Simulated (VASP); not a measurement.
# AlAs (F-43m) in VASP: single point with LDA

Aim: the single point of AlAs with LDA.

Everything below comes from runs of VASP 6.6.1. Logs are shortened: lines on timing, memory, paths and dates and some standing lists are left out, and cuts for length are marked.

## (1) The cell of the first run

It takes space group F-43m (No. 216, cubic). The conventional cell has a = 5.629 Å, b = 5.629 Å, c = 5.629 Å, α = 90.00°, β = 90.00°, γ = 90.00°. Within 3.2 Å of Al (site symmetry -43m) lie 4 As at 2.44 Å. Within 3.2 Å of As (site symmetry -43m) lie 4 Al at 2.44 Å.

## (2) Single point, LDA

INCAR

```
ALGO     = Normal         # electronic algorithm
EDIFF    = 1E-6           # SCF threshold, eV
ENCUT    = 500            # plane-wave cutoff, eV
GGA_COMPAT= False        
ISIF     = 2              # what is computed and relaxed
ISMEAR   = 0              # smearing method
LASPH    = True           # aspherical terms in the spheres
LCHARG   = False          # write CHGCAR
LREAL    = False          # projectors in reciprocal space
LWAVE    = False          # write WAVECAR
NBANDS   = 11             # bands
NELM     = 120            # most SCF steps
PREC     = Accurate       # precision mode
SIGMA    = 0.05           # smearing width, eV
```

KPOINTS

```
k-points
0
Gamma
  8 8 8
```

POSCAR

```
AlAs
1.0
    0.0000000000      2.8144367102      2.8144367102
    2.8144367102      0.0000000000      2.8144367102
    2.8144367102      2.8144367102      0.0000000000
Al As
1 1
Direct
    0.0000000000      0.0000000000      0.0000000000
    0.7500000000      0.7500000000      0.7500000000
```

Potentials or basis: VASP PAW LDA potentials, release 64 (Al, As).

Started as:

```sh
$ cat potpaw_LDA.64/Al/POTCAR potpaw_LDA.64/As/POTCAR > POTCAR
$ mpirun -np 1 vasp_std > vasp.out
```

OUTCAR:

```text
EDIFF = 1E-6
   ENCUT = 500
   ISIF = 2
   ISMEAR = 0
   LASPH = True
   LREAL = False
   NELM = 120
   PREC = Accurate

 ion  position               nearest neighbor table
   1  0.000  0.000  0.000-   2 2.44   2 2.44   2 2.44   2 2.44
   2  0.750  0.750  0.750-   1 2.44   1 2.44   1 2.44   1 2.44

  LATTYP: Found a face centered cubic cell.
 ALAT       =     5.6288734204

  Lattice vectors:

 A1 = (   0.0000000000,   2.8144367102,   2.8144367102)
 A2 = (   2.8144367102,   0.0000000000,   2.8144367102)
 A3 = (   2.8144367102,   2.8144367102,   0.0000000000)

Analysis of symmetry for initial positions (statically):
=====================================================================
 Subroutine PRICEL returns:
 Original cell was already a primitive cell.

 Routine SETGRP: Setting up the symmetry group for a
 face centered cubic supercell.

 Subroutine GETGRP returns: Found 24 space group operations
 (whereof 24 operations were pure point group operations)
 out of a pool of 48 trial point group operations.

The static configuration has the point symmetry T_d .

Analysis of symmetry for dynamics (positions and initial velocities):
=====================================================================
 Subroutine PRICEL returns:
 Original cell was already a primitive cell.

 Routine SETGRP: Setting up the symmetry group for a
 face centered cubic supercell.

 Subroutine GETGRP returns: Found 24 space group operations
 (whereof 24 operations were pure point group operations)
 out of a pool of 48 trial point group operations.

The dynamic configuration has the point symmetry T_d .

 Subroutine INISYM returns: Found 24 space group operations
 (whereof 24 operations are pure point group operations),
 and found     1 'primitive' translations

----------------------------------------------------------------------------------------

                                     Primitive cell

  volume of cell :      44.5866

  direct lattice vectors                    reciprocal lattice vectors
     0.000000000  2.814436710  2.814436710    -0.177655443  0.177655443  0.177655443
     2.814436710  0.000000000  2.814436710     0.177655443 -0.177655443  0.177655443
     2.814436710  2.814436710  0.000000000     0.177655443  0.177655443 -0.177655443

  length of vectors
     3.980214566  3.980214566  3.980214566     0.307708253  0.307708253  0.307708253

  position of ions in fractional coordinates (direct lattice)
     0.000000000  0.000000000  0.000000000
     0.750000000  0.750000000  0.750000000

  ion indices of the primitive-cell ions
   primitive index   ion index
                 1           1
                 2           2

----------------------------------------------------------------------------------------

 KPOINTS: k-points

Automatic generation of k-mesh.
 Grid dimensions read from file:
 generate k-points for:    8    8    8

 Generating k-lattice:

  Cartesian coordinates                     Fractional coordinates (reciprocal lattice)
    -0.022206930  0.022206930  0.022206930     0.125000000  0.000000000  0.000000000
     0.022206930 -0.022206930  0.022206930     0.000000000  0.125000000  0.000000000
     0.022206930  0.022206930 -0.022206930     0.000000000  0.000000000  0.125000000

  Length of vectors
     0.038463532  0.038463532  0.038463532

  Shift w.r.t. Gamma in fractional coordinates (k-lattice)
     0.000000000  0.000000000  0.000000000

 Subroutine IBZKPT returns following result:
 ===========================================

 Found     29 irreducible k-points:

 Following reciprocal coordinates:
            Coordinates               Weight
  0.000000  0.000000  0.000000      1.000000
  0.125000  0.000000  0.000000      8.000000
  0.250000  0.000000  0.000000      8.000000
  0.375000  0.000000  0.000000      8.000000
  0.500000  0.000000  0.000000      4.000000
  0.125000  0.125000  0.000000      6.000000
[... 16 lines left out ...]
  0.500000  0.250000  0.125000     48.000000
 -0.375000  0.250000  0.125000     24.000000
 [... further k-points ...]
   k-points           NKPTS =     29   k-points in BZ     NKDIM =     29   number of bands    NBANDS=     11
   number of dos      NEDOS =    301   number of ions     NIONS =      2
   total plane-waves  NPLWV =  27000
   dimension x,y,z NGX =    30 NGY =   30 NGZ =   30
   dimension x,y,z NGXF=    60 NGYF=   60 NGZF=   60
   ions per type =               1   1
   NGX,Y,Z   is equivalent  to a cutoff of  12.53, 12.53, 12.53 a.u.
   NGXF,Y,Z  is equivalent  to a cutoff of  25.06, 25.06, 25.06 a.u.
 SYSTEM =  unknown system
   PREC   = accura    normal or accurate (medium, high low for compatibility)
   ISTART =      0    job   : 0-new  1-cont  2-samecut
   ICHARG =      2    charge: 1-file 2-atom 10-const
   ISPIN  =      1    spin polarized calculation?
   LNONCOLLINEAR =      F non collinear calculations
   LSORBIT =      F    spin-orbit coupling
   LASPH  =      T    aspherical Exc in radial PAW
   ENCUT  =  500.0 eV  36.75 Ry    6.06 a.u.   7.26  7.26  7.26*2*pi/ulx,y,z
   NELM   =    120;   NELMIN=  2; NELMDL= -5     # of ELM steps
   EDIFF  = 0.1E-05   stopping-criterion for ELM
   LREAL  =      F    real-space projection
   EDIFFG = 0.1E-04   stopping-criterion for IOM
   NSW    =      0    number of steps for IOM
   IBRION =     -1    ionic relax: 0-MD 1-quasi-New 2-CG
   NFREE  =      0    steps in history (QN), initial steepest desc. (CG)
   ISIF   =      2    stress and relaxation
   ISYM   =      2    0-nonsym 1-usesym 2-fastsym
   POTIM  = 0.5000    time-step for ionic-motion
   TEBEG  =    0.0;   TEEND  =   0.0 temperature during run
   PSTRESS=    0.0 pullay stress
   NELECT =       8.0000    total number of electrons
   NUPDOWN=      -1.0000    fix difference up-down
   EMIN   =  10.00;   EMAX   =-10.00  energy-range for DOS
   EFERMI =   0.00;   METHOD = LEGACY
   ISMEAR =     0;   SIGMA  =   0.05  broadening in eV -4-tet -1-fermi 0-gaus
   EFERMI_NEDOS =   21; number of points for ismear=-14 and -15
   IALGO  =     38    algorithm
   IMIX   =      4    mixing-type and parameters
     AMIX     =   0.40;   BMIX     =  1.00
     AMIX_MAG =   1.60;   BMIX_MAG =  1.00
  volume/ion in A,a.u.               =      22.29       150.44
  Fermi-wavevector in a.u.,A,eV,Ry     =   0.923358  1.744893 11.600185  0.852590
  Thomas-Fermi vector in A             =   2.048986
   LORBIT       =      0    0 simple, 1 ext, 2 COOP (PROOUT), +10 PAW based schemes
   GGA     = CA    functional components
   LHFCALC =     F    Hartree Fock is set to
   AEXX    =    0.0000 exact exchange contribution
   IVDW    =     0    specifies the selected vdW correction
   LEPSILON=     F    determine dielectric tensor
   LRPA    =     F    only Hartree local field effects (RPA)
 non-spin polarized calculation
 Gauss-broadening in eV      SIGMA  =   0.05
  energy-cutoff  :      500.00
  volume of cell :       44.59
 maximum number of plane-waves:      1158
 NGX is ok and might be reduce to    30
   NGX = 15   NGY = 15   NGZ = 15

 number of electron       8.0000001 magnetization

 Free energy of the ion-electron system (eV)
  ---------------------------------------------------
  ext. energy  EPLUGINS =         0.00000000
  ---------------------------------------------------
  free energy    TOTEN  =       -10.51393144 eV

  energy without entropy =      -10.51393144  energy(sigma->0) =      -10.51393144

 E-fermi :   4.1914     XC(G=0):  -9.3433

 val. band max:        3.9292878348   @ k =   0.0000   0.0000   0.0000
 cond. band min:       5.2390020622   @ k =   0.5000   0.5000   0.0000
 fundamental gap:      1.3097142274
 Fermi energy:         4.1914345082

 k-point     1 :       0.0000    0.0000    0.0000
  band No.  band energies     occupation
      1      -8.0605      2.00000
      2       3.9293      2.00000
      3       3.9293      2.00000
      4       3.9293      2.00000
      5       5.9472      0.00000
      6       8.2039      0.00000
      7       8.2039      0.00000
      8       8.2039      0.00000
      9      12.6512      0.00000
     10      12.9963      0.00000
     11      12.9963      0.00000

 k-point     2 :       0.1250    0.0000    0.0000
  band No.  band energies     occupation
      1      -7.9046      2.00000
      2       2.4725      2.00000
      3       3.7652      2.00000
      4       3.7652      2.00000
      5       6.6998      0.00000
      6       8.4894      0.00000
      7       8.4894      0.00000
      8       8.6058      0.00000
      9      12.3548      0.00000
     10      12.3548      0.00000
     11      13.3869      0.00000

 k-point     3 :       0.2500    0.0000    0.0000
  band No.  band energies     occupation
      1      -7.4712      2.00000
      2       0.4827      2.00000
      3       3.4425      2.00000
      4       3.4425      2.00000
      5       6.5011      0.00000
      6       8.8276      0.00000
      7       8.8276      0.00000
      8      10.3599      0.00000
      9      12.2407      0.00000
     10      12.2407      0.00000
     11      13.1959      0.00000

 k-point     4 :       0.3750    0.0000    0.0000
  band No.  band energies     occupation
      1      -6.9083      2.00000
      2      -1.0934      2.00000
      3       3.1858      2.00000
      4       3.1858      2.00000
      5       6.1478      0.00000
      6       8.6997      0.00000
      7       8.6997      0.00000
      8      11.5452      0.00000
      9      13.5551      0.00000
     10      13.5551      0.00000
     11      13.5996      0.00000
[... 239 lines left out ...]
 k-point    22 :       0.3750    0.2500    0.1250
  band No.  band energies     occupation
      1      -7.1083      2.00000
      2       0.1099      2.00000
      3       1.9252      2.00000
      4       2.9329      2.00000
      5       7.4678      0.00000
      6       8.1926      0.00000
      7       9.1736      0.00000
      8      10.4583      0.00000
      9      12.1132      0.00000
     10      14.3728      0.00000
     11      15.9479      0.00000

 k-point    23 :       0.5000    0.2500    0.1250
  band No.  band energies     occupation
      1      -6.6010      2.00000
      2      -0.9234      2.00000
      3       1.3270      2.00000
      4       2.5402      2.00000
      5       7.5604      0.00000
      6       8.3449      0.00000
      7       9.6841      0.00000
      8      10.7898      0.00000
      9      13.2799      0.00000
     10      14.4658      0.00000
     11      16.0813      0.00000

 k-point    24 :      -0.3750    0.2500    0.1250
  band No.  band energies     occupation
      1      -6.3375      2.00000
      2      -1.4161      2.00000
      3       1.1743      2.00000
      4       2.3519      2.00000
      5       7.5563      0.00000
      6       8.1084      0.00000
      7      10.6134      0.00000
      8      11.5565      0.00000
      9      12.2657      0.00000
     10      14.9221      0.00000
     11      16.2002      0.00000

 [... further k-points ...]

------------------------ aborting loop because EDIFF is reached ----------------------------------------

  FORCE on cell =-STRESS in cart. coord.  units (eV):
  Direction    XX          YY          ZZ          XY          YZ          ZX
  --------------------------------------------------------------------------------------
  -------------------------------------------------------------------------------------
  Total        0.1005052      0.1005052      0.1005052      0.0000000      0.0000000     -0.0000000
  in kB        3.6115586      3.6115586      3.6115586      0.0000000      0.0000000     -0.0000000
  external PRESSURE =       3.6115586 kB  Pullay stress =       0.0000000 kB

 VOLUME and BASIS-vectors are now :
 -----------------------------------------------------------------------------
  energy-cutoff  :      500.00
  volume of cell :       44.59
      direct lattice vectors                 reciprocal lattice vectors
     0.000000000  2.814436710  2.814436710    -0.177655443  0.177655443  0.177655443
     2.814436710  0.000000000  2.814436710     0.177655443 -0.177655443  0.177655443
     2.814436710  2.814436710  0.000000000     0.177655443  0.177655443 -0.177655443

 POSITION                                       TOTAL-FORCE (eV/Angst)
 -----------------------------------------------------------------------------------
      0.00000      0.00000      0.00000        -0.000000     -0.000000     -0.000000
      4.22166      4.22166      4.22166         0.000000      0.000000      0.000000
 -----------------------------------------------------------------------------------
    total drift:                               -0.000000     -0.000000     -0.000000

  FREE ENERGIE OF THE ION-ELECTRON SYSTEM (eV)
  ---------------------------------------------------
  free  energy   TOTEN  =       -10.5139314375 eV

  energy  without entropy=      -10.5139314375  energy(sigma->0) =      -10.51393144
```

Wall time 9.2 s (1 thread of Intel Xeon 6975P-C (Granite Rapids), shared host); peak memory 0.14 GiB.

Results:

| Property | Result |
| --- | --- |
| Free energy | -10.5139 eV |
| Pressure | 0.4 GPa |
| Band gap on the k mesh | 1.31 eV, indirect (least direct gap 2.02 eV) |
